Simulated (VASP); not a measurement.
# HfB2 (P6/mmm) in VASP: further runs

HfB2 is run at these levels: r2SCAN; tasks: single point, relaxation of cell and atoms.

All numbers are computed with VASP 6.6.1; they aren't measurements. Logs are shortened: lines on timing, memory, paths and dates and some standing lists are left out, and cuts for length are marked.

## Step 1: The cell of the first run

The structure is hexagonal, space group P6/mmm (No. 191). The conventional cell has a = 3.136 Å, b = 3.136 Å, c = 3.480 Å, α = 90.00°, β = 90.00°, γ = 120.00°. Hf (site symmetry 6/mmm) has 12 B at 2.51 Å and 6 Hf at 3.14 Å within 3.3 Å. Within 2.4 Å of B (site symmetry -6m2) lie 3 B at 1.81 Å.

## Step 2: Single point, r2SCAN

Input file POSCAR:

```
HfB2
1.0
    3.1363730072      0.0000000000      0.0000000000
   -1.5681865036      2.7161786999      0.0000000000
    0.0000000000      0.0000000000      3.4795271849
Hf B
1 2
Direct
    0.0000000000      0.0000000000      0.0000000000
    0.3333333333      0.6666666667      0.5000000000
    0.6666666667      0.3333333333      0.5000000000
```

Input file INCAR.step1:

```
SYSTEM = HfB2
ALGO = Normal
EDIFF = 1E-4
ENCUT = 520
GGA = PE
ISMEAR = 0
LASPH = .True.
LCHARG = .False.
LREAL = .False.
LWAVE = .True.
NBANDS = 15
NELM = 80
PREC = Accurate
SIGMA = 0.1
```

Input file INCAR.step2:

```
SYSTEM = HfB2
ALGO = Normal
EDIFF = 1E-7
ENCUT = 520
ISIF = 2
ISMEAR = 0
ISTART = 1
LASPH = .True.
LCHARG = .False.
LMIXTAU = .True.
LREAL = .False.
LWAVE = .False.
METAGGA = R2SCAN
NBANDS = 15
NELM = 80
PREC = Accurate
SIGMA = 0.1
```

Input file KPOINTS:

```
k-points
0
Gamma
  21 21 16
  0 0 0
```

Potentials or basis: VASP PAW PBE potentials, release 64 (Hf_pv, B).

The run is started by

```bash
cat potpaw_PBE.64/Hf_pv/POTCAR potpaw_PBE.64/B/POTCAR > POTCAR
cp INCAR.step1 INCAR
mpirun -np 1 vasp_std > vasp.out
cp INCAR.step2 INCAR
mpirun -np 1 vasp_std > vasp.out
```

OUTCAR:

```text
SYSTEM = HfB2
   EDIFF = 1E-7
   ENCUT = 520
   ISIF = 2
   ISMEAR = 0
   ISTART = 1
   LASPH = .True.
   LREAL = .False.
   METAGGA = R2SCAN
   NELM = 80
   PREC = Accurate

 ion  position               nearest neighbor table
   1  0.000  0.000  0.000-   2 2.51   3 2.51   2 2.51   3 2.51   2 2.51   2 2.51   3 2.51   3 2.51
                             3 2.51   3 2.51   2 2.51   2 2.51
   2  0.333  0.667  0.500-   3 1.81   3 1.81   3 1.81   1 2.51   1 2.51   1 2.51   1 2.51   1 2.51
                             1 2.51
   3  0.667  0.333  0.500-   2 1.81   2 1.81   2 1.81   1 2.51   1 2.51   1 2.51   1 2.51   1 2.51
                             1 2.51

  LATTYP: Found a hexagonal cell.
 ALAT       =     3.1363730072
 C/A-ratio  =     1.1094111500

  Lattice vectors:

 A1 = (   3.1363730072,   0.0000000000,   0.0000000000)
 A2 = (  -1.5681865036,   2.7161786999,   0.0000000000)
 A3 = (   0.0000000000,   0.0000000000,   3.4795271849)

Analysis of symmetry for initial positions (statically):
=====================================================================
 Subroutine PRICEL returns:
 Original cell was already a primitive cell.

 Routine SETGRP: Setting up the symmetry group for a
 hexagonal supercell.

 Subroutine GETGRP returns: Found 24 space group operations
 (whereof 24 operations were pure point group operations)
 out of a pool of 24 trial point group operations.

The static configuration has the point symmetry D_6h.

Analysis of symmetry for dynamics (positions and initial velocities):
=====================================================================
 Subroutine PRICEL returns:
 Original cell was already a primitive cell.

 Routine SETGRP: Setting up the symmetry group for a
 hexagonal supercell.

 Subroutine GETGRP returns: Found 24 space group operations
 (whereof 24 operations were pure point group operations)
 out of a pool of 24 trial point group operations.

The dynamic configuration has the point symmetry D_6h.

 Subroutine INISYM returns: Found 24 space group operations
 (whereof 24 operations are pure point group operations),
 and found     1 'primitive' translations

----------------------------------------------------------------------------------------

                                     Primitive cell

  volume of cell :      29.6419

  direct lattice vectors                    reciprocal lattice vectors
     3.136373007  0.000000000  0.000000000     0.318839627  0.184082145  0.000000000
    -1.568186504  2.716178700  0.000000000     0.000000000  0.368164289  0.000000000
     0.000000000  0.000000000  3.479527185     0.000000000  0.000000000  0.287395369

  length of vectors
     3.136373007  3.136373007  3.479527185     0.368164289  0.368164289  0.287395369

  position of ions in fractional coordinates (direct lattice)
     0.000000000  0.000000000  0.000000000
     0.333333333  0.666666667  0.500000000
     0.666666667  0.333333333  0.500000000

  ion indices of the primitive-cell ions
   primitive index   ion index
                 1           1
                 2           2
                 3           3

----------------------------------------------------------------------------------------

 KPOINTS: k-points

Automatic generation of k-mesh.
 Grid dimensions read from file:
 generate k-points for:   21   21   16

 Generating k-lattice:

  Cartesian coordinates                     Fractional coordinates (reciprocal lattice)
     0.015182839  0.008765816  0.000000000     0.047619048 -0.000000000  0.000000000
     0.000000000  0.017531633  0.000000000     0.000000000  0.047619048  0.000000000
     0.000000000  0.000000000  0.017962211     0.000000000  0.000000000  0.062500000

  Length of vectors
     0.017531633  0.017531633  0.017962211

  Shift w.r.t. Gamma in fractional coordinates (k-lattice)
     0.000000000  0.000000000  0.000000000

 Subroutine IBZKPT returns following result:
 ===========================================

 Found    432 irreducible k-points:

 Following reciprocal coordinates:
            Coordinates               Weight
  0.000000  0.000000  0.000000      1.000000
  0.047619  0.000000  0.000000      6.000000
  0.095238  0.000000  0.000000      6.000000
  0.142857  0.000000  0.000000      6.000000
  0.190476  0.000000  0.000000      6.000000
  0.238095  0.000000  0.000000      6.000000
[... 16 lines left out ...]
  0.142857  0.095238  0.000000     12.000000
  0.190476  0.095238  0.000000     12.000000
 [... further k-points ...]
   k-points           NKPTS =    432   k-points in BZ     NKDIM =    432   number of bands    NBANDS=     15
   number of dos      NEDOS =    301   number of ions     NIONS =      3
   total plane-waves  NPLWV =  16128
   dimension x,y,z NGX =    24 NGY =   24 NGZ =   28
   dimension x,y,z NGXF=    48 NGYF=   48 NGZF=   56
   ions per type =               1   2
   NGX,Y,Z   is equivalent  to a cutoff of  12.72, 12.72, 13.38 a.u.
   NGXF,Y,Z  is equivalent  to a cutoff of  25.44, 25.44, 26.76 a.u.
 SYSTEM =  HfB2
   PREC   = accura    normal or accurate (medium, high low for compatibility)
   ISTART =      1    job   : 0-new  1-cont  2-samecut
   ICHARG =      0    charge: 1-file 2-atom 10-const
   ISPIN  =      1    spin polarized calculation?
   LNONCOLLINEAR =      F non collinear calculations
   LSORBIT =      F    spin-orbit coupling
   LASPH  =      T    aspherical Exc in radial PAW
   ENCUT  =  520.0 eV  38.22 Ry    6.18 a.u.   5.83  5.83  6.47*2*pi/ulx,y,z
   NELM   =     80;   NELMIN=  2; NELMDL=  0     # of ELM steps
   EDIFF  = 0.1E-06   stopping-criterion for ELM
   LREAL  =      F    real-space projection
   EDIFFG = 0.1E-05   stopping-criterion for IOM
   NSW    =      0    number of steps for IOM
   IBRION =     -1    ionic relax: 0-MD 1-quasi-New 2-CG
   NFREE  =      0    steps in history (QN), initial steepest desc. (CG)
   ISIF   =      2    stress and relaxation
   ISYM   =      2    0-nonsym 1-usesym 2-fastsym
   POTIM  = 0.5000    time-step for ionic-motion
   TEBEG  =    0.0;   TEEND  =   0.0 temperature during run
   PSTRESS=    0.0 pullay stress
   NELECT =      16.0000    total number of electrons
   NUPDOWN=      -1.0000    fix difference up-down
   EMIN   =  10.00;   EMAX   =-10.00  energy-range for DOS
   EFERMI =   0.00;   METHOD = LEGACY
   ISMEAR =     0;   SIGMA  =   0.10  broadening in eV -4-tet -1-fermi 0-gaus
   EFERMI_NEDOS =   21; number of points for ismear=-14 and -15
   IALGO  =     38    algorithm
   IMIX   =      4    mixing-type and parameters
     AMIX     =   0.40;   BMIX     =  1.00
     AMIX_MAG =   1.60;   BMIX_MAG =  1.00
  volume/ion in A,a.u.               =       9.88        66.68
  Fermi-wavevector in a.u.,A,eV,Ry     =   1.332947  2.518904 24.174103  1.776746
  Thomas-Fermi vector in A             =   2.461842
   LORBIT       =      0    0 simple, 1 ext, 2 COOP (PROOUT), +10 PAW based schemes
   METAGGA = R2SCAN    functional components
   LHFCALC =     F    Hartree Fock is set to
   AEXX    =    0.0000 exact exchange contribution
   IVDW    =     0    specifies the selected vdW correction
   LEPSILON=     F    determine dielectric tensor
   LRPA    =     F    only Hartree local field effects (RPA)
 non-spin polarized calculation
 Gauss-broadening in eV      SIGMA  =   0.10
  energy-cutoff  :      520.00
  volume of cell :       29.64
 maximum number of plane-waves:       816
 NGX is ok and might be reduce to    24
   NGX = 11   NGY = 11   NGZ = 13

 number of electron      15.9999997 magnetization

 Free energy of the ion-electron system (eV)
  ---------------------------------------------------
  ext. energy  EPLUGINS =         0.00000000
  ---------------------------------------------------
  free energy    TOTEN  =       -63.08935075 eV

  energy without entropy =      -63.08812779  energy(sigma->0) =      -63.08873927

 E-fermi :   7.8411     XC(G=0): -13.5610

 val. band max:        7.7986229519   @ k =   0.1905   0.1429   0.1875
 cond. band min:       7.8459103759   @ k =   0.3333   0.1429   0.0000
 fundamental gap:      0.0472874240
 Fermi energy:         7.8410573677

 k-point     1 :       0.0000    0.0000    0.0000
  band No.  band energies     occupation
      1     -24.1358      2.00000
      2     -23.6183      2.00000
      3     -23.6183      2.00000
      4      -6.9578      2.00000
      5       4.6181      2.00000
      6       4.6479      2.00000
      7       4.6851      2.00000
      8       4.6851      2.00000
      9      11.9810      0.00000
     10      11.9810      0.00000
     11      12.6809      0.00000
     12      12.6809      0.00000
     13      12.8695      0.00000
     14      12.9217      0.00000
     15      12.9217      0.00000

 k-point     2 :       0.0476    0.0000    0.0000
  band No.  band energies     occupation
      1     -24.1327      2.00000
      2     -23.6373      2.00000
      3     -23.6224      2.00000
      4      -6.9059      2.00000
      5       4.5221      2.00000
      6       4.6056      2.00000
      7       4.6711      2.00000
      8       4.6800      2.00000
      9      11.9436      0.00000
     10      12.0368      0.00000
     11      12.0482      0.00000
     12      12.2266      0.00000
     13      13.0857      0.00000
     14      13.4399      0.00000
     15      13.5290      0.00000

 k-point     3 :       0.0952    0.0000    0.0000
  band No.  band energies     occupation
      1     -24.1237      2.00000
      2     -23.6920      2.00000
      3     -23.6344      2.00000
      4      -6.7519      2.00000
      5       4.0799      2.00000
      6       4.4877      2.00000
      7       4.6613      2.00000
      8       4.8195      2.00000
      9      11.2721      0.00000
     10      11.8369      0.00000
     11      11.8411      0.00000
     12      12.2091      0.00000
     13      13.5986      0.00000
     14      13.9494      0.00000
     15      14.3740      0.00000
[... 343 lines left out ...]
 k-point    23 :       0.1429    0.0952    0.0000
  band No.  band energies     occupation
      1     -24.0841      2.00000
      2     -23.9143      2.00000
      3     -23.6968      2.00000
      4      -6.0184      2.00000
      5       2.5808      2.00000
      6       4.0656      2.00000
      7       4.1404      2.00000
      8       5.5587      2.00000
      9      10.0719      0.00000
     10      10.7758      0.00000
     11      11.4173      0.00000
     12      13.0619      0.00000
     13      14.6561      0.00000
     14      14.9420      0.00000
     15      15.8675      0.00000

 k-point    24 :       0.1905    0.0952    0.0000
  band No.  band energies     occupation
      1     -24.0645      2.00000
      2     -24.0191      2.00000
      3     -23.7287      2.00000
      4      -5.6033      2.00000
      5       1.8903      2.00000
      6       3.8584      2.00000
      7       3.9021      2.00000
      8       5.8514      2.00000
      9       9.7523      0.00000
     10      10.2263      0.00000
     11      11.8200      0.00000
     12      13.1099      0.00000
     13      14.7019      0.00000
     14      15.3017      0.00000
     15      16.7234      0.00000

 [... further k-points ...]
[... 5 lines left out ...]
  --------------------------------------------------------------------------------------
  -------------------------------------------------------------------------------------
  Total       -0.1195713     -0.1195713     -0.0956229      0.0000000      0.0000000      0.0000000
  in kB       -6.4629556     -6.4629556     -5.1685195      0.0000000      0.0000000      0.0000000
  external PRESSURE =      -6.0314769 kB  Pullay stress =       0.0000000 kB

 VOLUME and BASIS-vectors are now :
 -----------------------------------------------------------------------------
  energy-cutoff  :      520.00
  volume of cell :       29.64
      direct lattice vectors                 reciprocal lattice vectors
     3.136373007  0.000000000  0.000000000     0.318839627  0.184082145  0.000000000
    -1.568186504  2.716178700  0.000000000     0.000000000  0.368164289  0.000000000
     0.000000000  0.000000000  3.479527185     0.000000000  0.000000000  0.287395369

 POSITION                                       TOTAL-FORCE (eV/Angst)
 -----------------------------------------------------------------------------------
      0.00000      0.00000      0.00000         0.000000      0.000000      0.000000
     -0.00000      1.81079      1.73976         0.000000      0.000000      0.000000
      1.56819      0.90539      1.73976        -0.000000      0.000000      0.000000
 -----------------------------------------------------------------------------------
    total drift:                               -0.000000      0.000000     -0.000000

  FREE ENERGIE OF THE ION-ELECTRON SYSTEM (eV)
  ---------------------------------------------------
  free  energy   TOTEN  =       -63.0893507507 eV

  energy  without entropy=      -63.0881277883  energy(sigma->0) =      -63.08873927
```

It took 13 min on 1 thread of Intel Xeon 8259CL, shared host; peak memory 0.31 GiB.

Results:

```
Free energy            : -63.0894 eV
Pressure               : -0.6 GPa
Band gap on the k mesh : zero (bands 8 and 9 overlap by 1.36 eV)
```

Caveat: the PAW data sets were made with another functional, which shifts forces and pressure a little; spin-orbit coupling is left out, which moves the levels of the heavy elements.

## Step 3: Relaxation of cell and atoms, r2SCAN

Input file POSCAR:

```
HfB2
1.0
    3.1400000000      0.0000000000      0.0000000000
   -1.5700000000      2.7193197700      0.0000000000
    0.0000000000      0.0000000000      3.4700000000
Hf B
1 2
Direct
    0.0000000000      0.0000000000      0.0000000000
    0.3333333333      0.6666666667      0.5000000000
    0.6666666667      0.3333333333      0.5000000000
```

Input file INCAR.step1:

```
SYSTEM = HfB2
PREC = Accurate ; ENCUT = 600
ISMEAR = 0 ; SIGMA = 0.1
LREAL = .FALSE. ; LASPH = .TRUE.
NELM = 60 ; GGA = PE
ALGO = Normal ; EDIFF = 1E-4
LWAVE = .TRUE. ; LCHARG = .FALSE.
```

Input file INCAR.step2:

```
SYSTEM = HfB2
PREC = Accurate ; ENCUT = 600
EDIFF = 1E-6 ; ISMEAR = 0
SIGMA = 0.1 ; LREAL = .FALSE.
LASPH = .TRUE. ; NELM = 60
ALGO = Normal ; ISIF = 3
LWAVE = .FALSE. ; LCHARG = .FALSE.
METAGGA = R2SCAN ; LMIXTAU = .TRUE.
IBRION = 2 ; NSW = 80
EDIFFG = -0.003 ; ISTART = 1
```

Input file KPOINTS:

```
regular mesh
0
G
  21 21 16
  0 0 0
```

Potentials or basis: VASP PAW PBE potentials, release 64 (Hf_pv, B).

The run is started by

```bash
cat potpaw_PBE.64/Hf_pv/POTCAR potpaw_PBE.64/B/POTCAR > POTCAR
cp INCAR.step1 INCAR
mpirun -np 1 vasp_std > vasp.out
cp INCAR.step2 INCAR
mpirun -np 1 vasp_std > vasp.out
```

Run time: 1.5 h. Hardware: 1 thread of Oxide Virtual Turin-like, shared host; peak memory 0.32 GiB.

Results (log left out):

* Free energy: -63.0921 eV
* Relaxed volume: 9.86 Å³/atom
* Relaxed cell: a = 3.134 Å, b = 3.134 Å, c = 3.477 Å, α = 90.00°, β = 90.00°, γ = 120.00°
* Space group after relaxing (to 0.1 Å): P6/mmm (No. 191)
* Energy gained by relaxing: 0.2 meV/atom
* Ionic steps: 9
* Pressure after relaxing: 0.0 GPa
* Band gap on the k mesh: zero (bands 8 and 9 overlap by 1.36 eV)

Step by step:
```
step  energy change (eV)  largest force (eV/Å)  pressure (GPa)  volume (Å³)
   1              0.0000                0.0000           -0.62        29.63
   2             -0.0001                0.0000            0.96        29.46
   3             -0.0004                0.0000            0.24        29.54
   4             -0.0004                0.0000            0.24        29.54
   5             -0.0004                0.0000            0.43        29.52
   6             -0.0004                0.0000            0.29        29.53
   7             -0.0005                0.0000           -0.07        29.58
   8             -0.0005                0.0000            0.01        29.57
   9             -0.0005                0.0000            0.02        29.57
```

Final structure:
```
Hf B
1.0
     3.13352    0.00000    0.00000
    -1.56676    2.71371    0.00000
     0.00000    0.00000    3.47699
Hf B
1 2
Cartesian
  0.0000 0.0000 0.0000
  0.0000 1.8091 1.7385
  1.5668 0.9046 1.7385
```

Levels at points of the mesh, in eV from the Fermi level:
```
           k point  band 4  band 5  band 6  band 7  band 8  band 9  band 10  band 11  band 12
(0.00, 0.00, 0.00)  -14.81   -3.23   -3.19   -3.16   -3.16    4.15     4.15     4.85     4.85
(0.00, 0.00, 0.50)  -12.38   -8.98   -1.38   -1.38    0.25    0.25     0.98     0.98     2.29
```

Caveat: the PAW data sets were made with another functional, which shifts forces and pressure a little; spin-orbit coupling is left out, which moves the levels of the heavy elements.
